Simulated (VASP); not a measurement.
# Si (I4/mmm) in VASP: notebook

Si is run at these levels: PBE0, PBEsol-based global hybrid with 25 % exact exchange, B3LYP; tasks: single point, relaxation of cell and atoms.

Everything below comes from runs of VASP 6.6.1. Logs are shortened: lines on timing, memory, paths and dates and some standing lists are left out, and cuts for length are marked.

### 1 The cell of the first run

Symmetry: I4/mmm, No. 139, tetragonal system. The conventional cell has a = 3.254 Å, b = 3.254 Å, c = 2.641 Å, α = 90.00°, β = 90.00°, γ = 90.00°. Si (site symmetry 4/mmm) has 14 Si at 2.64 to 3.25 Å within 3.5 Å.

### 2 Single point, PBE0

POSCAR

```
Si
1.0
   -1.6269149300      1.6269149300      1.3203298500
    1.6269149300     -1.6269149300      1.3203298500
    1.6269149300      1.6269149300     -1.3203298500
Si
1
Direct
    0.0000000000      0.0000000000      0.0000000000
```

INCAR.step1

```
PREC     = Accurate       # precision mode
ENCUT    = 520            # plane-wave cutoff, eV
EDIFF    = 1E-5           # SCF threshold, eV
ISMEAR   = -1             # smearing method
SIGMA    = 0.05           # smearing width, eV
LREAL    = F              # projectors in reciprocal space
LASPH    = T              # aspherical terms in the spheres
NELM     = 100            # most SCF steps
ALGO     = Normal         # electronic algorithm
ISIF     = 2              # what is computed and relaxed
LWAVE    = T              # write WAVECAR
LCHARG   = F              # write CHGCAR
NBANDS   = 8              # bands
GGA      = PE             # functional
```

INCAR.step2

```
PREC     = Accurate       # precision mode
ENCUT    = 520            # plane-wave cutoff, eV
EDIFF    = 1E-6           # SCF threshold, eV
ISMEAR   = -1             # smearing method
SIGMA    = 0.05           # smearing width, eV
LREAL    = F              # projectors in reciprocal space
LASPH    = T              # aspherical terms in the spheres
NELM     = 100            # most SCF steps
ALGO     = Normal         # electronic algorithm
ISIF     = 2              # what is computed and relaxed
LWAVE    = F              # write WAVECAR
LCHARG   = F              # write CHGCAR
GGA      = PE             # functional
LHFCALC  = T              # exact exchange
AEXX     = 0.25           # exact-exchange fraction
PRECFOCK = Normal       
NBANDS   = 8              # bands
ISTART   = 1
```

KPOINTS

```
regular mesh
0
Gamma
  7 7 7
```

Potentials or basis: VASP PAW PBE potentials, release 64 (Si).

Launch:

```bash
cat potpaw_PBE.64/Si/POTCAR > POTCAR
cp INCAR.step1 INCAR
mpirun -np 1 vasp_std > vasp.out
cp INCAR.step2 INCAR
mpirun -np 1 vasp_std > vasp.out
```

OUTCAR:

```text
PREC = Accurate
   ENCUT = 520
   EDIFF = 1E-6
   ISMEAR = -1
   LREAL = F
   LASPH = T
   NELM = 100
   ISIF = 2
   GGA = PE
   LHFCALC = T
   AEXX = 0.25
   PRECFOCK = Normal
   ISTART = 1

 ion  position               nearest neighbor table
   1  0.000  0.000  0.000-

  LATTYP: Found a body centered tetragonal cell.
 ALAT       =     3.2538298600
 C/A-ratio  =     0.8115543263

  Lattice vectors:

 A1 = (  -1.6269149300,   1.6269149300,   1.3203298500)
 A2 = (   1.6269149300,  -1.6269149300,   1.3203298500)
 A3 = (   1.6269149300,   1.6269149300,  -1.3203298500)

Analysis of symmetry for initial positions (statically):
=====================================================================
 Subroutine PRICEL returns:
 Original cell was already a primitive cell.

 Routine SETGRP: Setting up the symmetry group for a
 body centered tetragonal supercell.

 Subroutine GETGRP returns: Found 16 space group operations
 (whereof 16 operations were pure point group operations)
 out of a pool of 16 trial point group operations.

The static configuration has the point symmetry D_4h.

Analysis of symmetry for dynamics (positions and initial velocities):
=====================================================================
 Subroutine PRICEL returns:
 Original cell was already a primitive cell.

 Routine SETGRP: Setting up the symmetry group for a
 body centered tetragonal supercell.

 Subroutine GETGRP returns: Found 16 space group operations
 (whereof 16 operations were pure point group operations)
 out of a pool of 16 trial point group operations.

The dynamic configuration has the point symmetry D_4h.

 Subroutine INISYM returns: Found 16 space group operations
 (whereof 16 operations are pure point group operations),
 and found     1 'primitive' translations

----------------------------------------------------------------------------------------

                                     Primitive cell

  volume of cell :      13.9789

  direct lattice vectors                    reciprocal lattice vectors
    -1.626914930  1.626914930  1.320329850     0.000000000  0.307330144  0.378693249
     1.626914930 -1.626914930  1.320329850     0.307330144  0.000000000  0.378693249
     1.626914930  1.626914930 -1.320329850     0.307330144  0.307330144  0.000000000

  length of vectors
     2.652729781  2.652729781  2.652729781     0.487709334  0.487709334  0.434630458

  position of ions in fractional coordinates (direct lattice)
     0.000000000  0.000000000  0.000000000

  ion indices of the primitive-cell ions
   primitive index   ion index
                 1           1

----------------------------------------------------------------------------------------

 KPOINTS: regular mesh

Automatic generation of k-mesh.
 Grid dimensions read from file:
 generate k-points for:    7    7    7

 Generating k-lattice:

  Cartesian coordinates                     Fractional coordinates (reciprocal lattice)
     0.000000000  0.043904306  0.054099036     0.142857143 -0.000000000  0.000000000
     0.043904306  0.000000000  0.054099036    -0.000000000  0.142857143  0.000000000
     0.043904306  0.043904306  0.000000000     0.000000000  0.000000000  0.142857143

  Length of vectors
     0.069672762  0.069672762  0.062090065

  Shift w.r.t. Gamma in fractional coordinates (k-lattice)
     0.000000000  0.000000000  0.000000000

 Subroutine IBZKPT returns following result:
 ===========================================

 Found     40 irreducible k-points:

 Following reciprocal coordinates:
            Coordinates               Weight
  0.000000  0.000000  0.000000      1.000000
  0.142857  0.000000 -0.000000      8.000000
  0.285714  0.000000 -0.000000      8.000000
  0.428571 -0.000000  0.000000      8.000000
  0.142857  0.142857 -0.000000      8.000000
  0.285714  0.142857  0.000000     16.000000
[... 16 lines left out ...]
 -0.142857  0.285714  0.142857      8.000000
 -0.428571  0.428571  0.142857      8.000000
 [... further k-points ...]
   k-points           NKPTS =     40   k-points in BZ     NKDIM =    343   number of bands    NBANDS=      8
   number of dos      NEDOS =    301   number of ions     NIONS =      1
   total plane-waves  NPLWV =   8000
   dimension x,y,z NGX =    20 NGY =   20 NGZ =   20
   dimension x,y,z NGXF=    40 NGYF=   40 NGZF=   40
   ions per type =               1
   NGX,Y,Z   is equivalent  to a cutoff of  12.53, 12.53, 12.53 a.u.
   NGXF,Y,Z  is equivalent  to a cutoff of  25.07, 25.07, 25.07 a.u.
 SYSTEM =  unknown system
   PREC   = accura    normal or accurate (medium, high low for compatibility)
   ISTART =      1    job   : 0-new  1-cont  2-samecut
   ICHARG =      0    charge: 1-file 2-atom 10-const
   ISPIN  =      1    spin polarized calculation?
   LNONCOLLINEAR =      F non collinear calculations
   LSORBIT =      F    spin-orbit coupling
   LASPH  =      T    aspherical Exc in radial PAW
   ENCUT  =  520.0 eV  38.22 Ry    6.18 a.u.   4.93  4.93  4.93*2*pi/ulx,y,z
   NELM   =    100;   NELMIN=  2; NELMDL=  0     # of ELM steps
   EDIFF  = 0.1E-05   stopping-criterion for ELM
   LREAL  =      F    real-space projection
   EDIFFG = 0.1E-04   stopping-criterion for IOM
   NSW    =      0    number of steps for IOM
   IBRION =     -1    ionic relax: 0-MD 1-quasi-New 2-CG
   NFREE  =      0    steps in history (QN), initial steepest desc. (CG)
   ISIF   =      2    stress and relaxation
   ISYM   =      3    0-nonsym 1-usesym 2-fastsym
   POTIM  = 0.5000    time-step for ionic-motion
   TEBEG  =    0.0;   TEEND  =   0.0 temperature during run
   PSTRESS=    0.0 pullay stress
   NELECT =       4.0000    total number of electrons
   NUPDOWN=      -1.0000    fix difference up-down
   EMIN   =  10.00;   EMAX   =-10.00  energy-range for DOS
   EFERMI =   0.00;   METHOD = LEGACY
   ISMEAR =    -1;   SIGMA  =   0.05  broadening in eV -4-tet -1-fermi 0-gaus
   EFERMI_NEDOS =   21; number of points for ismear=-14 and -15
   IALGO  =     38    algorithm
   IMIX   =      1    mixing-type and parameters
     AMIX     =   0.40;   BMIX     =  1.00
     AMIX_MAG =   1.60;   BMIX_MAG =  1.00
  volume/ion in A,a.u.               =      13.98        94.33
  Fermi-wavevector in a.u.,A,eV,Ry     =   1.078791  2.038620 15.834335  1.163791
  Thomas-Fermi vector in A             =   2.214739
   LORBIT       =      0    0 simple, 1 ext, 2 COOP (PROOUT), +10 PAW based schemes
   GGA     = PE    functional components
   LHFCALC =     T    Hartree Fock is set to
   PRECFOCK=normal    Normal, Fast or Accurate (Low or Medium for compatibility)
   ENCUT4O =  -1.0   cutoff for four orbital integrals eV
   NKREDX  =     1    reduce k-point grid by
   NKREDY  =     1    reduce k-point grid by
   NKREDZ  =     1    reduce k-point grid by
   AEXX    =    0.2500 exact exchange contribution
   HFSCREEN=    0.0000 screening length (either q_TF or 0.3 A-1)
   HFSCREENC=   0.0000 screening length for correlation (either q_TF or 0.3 A-1)
   ENCUTFOCK=  -1.0 apply spherical cutoff to Coloumb kernel
   IVDW    =     0    specifies the selected vdW correction
   LEPSILON=     F    determine dielectric tensor
   LRPA    =     F    only Hartree local field effects (RPA)
 non-spin polarized calculation
  energy-cutoff  :      520.00
  volume of cell :       13.98
 maximum number of plane-waves:       386
  NGX = 16; NGY = 16; NGZ = 16

 number of electron       3.9999999 magnetization

 Free energy of the ion-electron system (eV)
  ---------------------------------------------------
  ext. energy  EPLUGINS =         0.00000000
  ---------------------------------------------------
  free energy    TOTEN  =        -6.14558803 eV

  energy without entropy =       -6.14238172  energy(sigma->0) =       -6.14398488

 E-fermi :  10.7781     XC(G=0):  -8.9054

 val. band max:       10.3514363313   @ k =  -0.4286   0.1429   0.0000
 cond. band min:      10.7906643421   @ k =   0.2857   0.1429   0.1429
 fundamental gap:      0.4392280108
 Fermi energy:        10.7781377658

 k-point     1 :       0.0000    0.0000    0.0000
  band No.  band energies     occupation
      1      -6.5149      2.00000
      2      21.4938      0.00000
      3      22.2042      0.00000
      4      22.2042      0.00000
      5      25.0736      0.00000
      6      26.2507      0.00000
      7      27.4963      0.00000
      8      27.4963      0.00000

 k-point     2 :       0.1429    0.0000   -0.0000
  band No.  band energies     occupation
      1      -5.7361      2.00000
      2      18.8089      0.00000
      3      20.5637      0.00000
      4      20.7446      0.00000
      5      23.6035      0.00000
      6      25.9160      0.00000
      7      26.9566      0.00000
      8      28.5523      0.00000

 k-point     3 :       0.2857    0.0000   -0.0000
  band No.  band energies     occupation
      1      -3.4061      2.00000
      2      13.2643      0.00000
      3      17.0269      0.00000
      4      19.0981      0.00000
      5      20.4066      0.00000
      6      23.2207      0.00000
      7      29.7121      0.00000
      8      32.1002      0.00000

 k-point     4 :       0.4286   -0.0000    0.0000
  band No.  band energies     occupation
      1       0.4564      2.00000
      2       5.8875      2.00000
      3      16.4514      0.00000
      4      18.2671      0.00000
      5      18.4167      0.00000
      6      21.4302      0.00000
      7      30.7413      0.00000
      8      34.3681      0.00000

 k-point     5 :       0.1429    0.1429   -0.0000
  band No.  band energies     occupation
      1      -4.0190      2.00000
      2      16.1168      0.00000
      3      17.1948      0.00000
      4      17.4553      0.00000
      5      23.3362      0.00000
      6      24.5986      0.00000
      7      26.8846      0.00000
      8      27.4236      0.00000
[... 177 lines left out ...]
 k-point    22 :      -0.2857    0.2857    0.1429
  band No.  band energies     occupation
      1      -3.4461      2.00000
      2       9.4380      2.00000
      3      18.4505      0.00000
      4      20.0536      0.00000
      5      22.6904      0.00000
      6      27.6072      0.00000
      7      28.5433      0.00000
      8      31.0413      0.00000

 k-point    23 :      -0.1429    0.2857    0.1429
  band No.  band energies     occupation
      1      -3.2818      2.00000
      2      13.1976      0.00000
      3      15.3684      0.00000
      4      16.0352      0.00000
      5      25.9883      0.00000
      6      26.4887      0.00000
      7      28.0382      0.00000
      8      30.8990      0.00000

 k-point    24 :      -0.4286    0.4286    0.1429
  band No.  band energies     occupation
      1      -0.4321      2.00000
      2       4.0224      2.00000
      3      19.0616      0.00000
      4      20.7182      0.00000
      5      21.7188      0.00000
      6      25.0894      0.00000
      7      26.7048      0.00000
      8      30.8475      0.00000

 [... further k-points ...]

------------------------ aborting loop because EDIFF is reached ----------------------------------------

  FORCE on cell =-STRESS in cart. coord.  units (eV):
  Direction    XX          YY          ZZ          XY          YZ          ZX
  --------------------------------------------------------------------------------------
  -------------------------------------------------------------------------------------
  Total        0.1178933      0.1178933     -0.0622611      0.0000000      0.0000000      0.0000000
  in kB       13.5122520     13.5122520     -7.1360038      0.0000000      0.0000000      0.0000000
  external PRESSURE =       6.6295001 kB  Pullay stress =       0.0000000 kB

 VOLUME and BASIS-vectors are now :
 -----------------------------------------------------------------------------
  energy-cutoff  :      520.00
  volume of cell :       13.98
      direct lattice vectors                 reciprocal lattice vectors
    -1.626914930  1.626914930  1.320329850     0.000000000  0.307330144  0.378693249
     1.626914930 -1.626914930  1.320329850     0.307330144  0.000000000  0.378693249
     1.626914930  1.626914930 -1.320329850     0.307330144  0.307330144  0.000000000

 POSITION                                       TOTAL-FORCE (eV/Angst)
 -----------------------------------------------------------------------------------
      0.00000      0.00000      0.00000        -0.000000     -0.000000      0.000000
 -----------------------------------------------------------------------------------
    total drift:                                0.000000      0.000000     -0.000000

  FREE ENERGIE OF THE ION-ELECTRON SYSTEM (eV)
  ---------------------------------------------------
  free  energy   TOTEN  =        -6.1455880288 eV

  energy  without entropy=       -6.1423817225  energy(sigma->0) =       -6.14398488
```

It took 3 min on 1 thread of AMD EPYC 9R45 (Zen 5), shared host; peak memory 0.1 GiB.

Results:

```yaml
Free_energy: -6.1456 eV
Pressure: 0.7 GPa
Band_gap_on_the_k_mesh: zero (bands 2 and 3 overlap by 14.87 eV)
```

Levels at points of the mesh, in eV from the Fermi level:
```tsv
k point	band 1	band 2	band 3	band 4	band 5	band 6
(0.00, 0.00, 0.00)	-17.29	10.72	11.43	11.43	14.30	15.47
```

Caveat: the k points lie up to 0.44 Å⁻¹ apart, too coarse for converged energies and pressures of a metal; the PAW data sets were made with another functional, which shifts forces and pressure a little.

(Part 1 of 2 ends here.)

The gap in the log of VASP goes by the Fermi energy; the results here count the filled bands.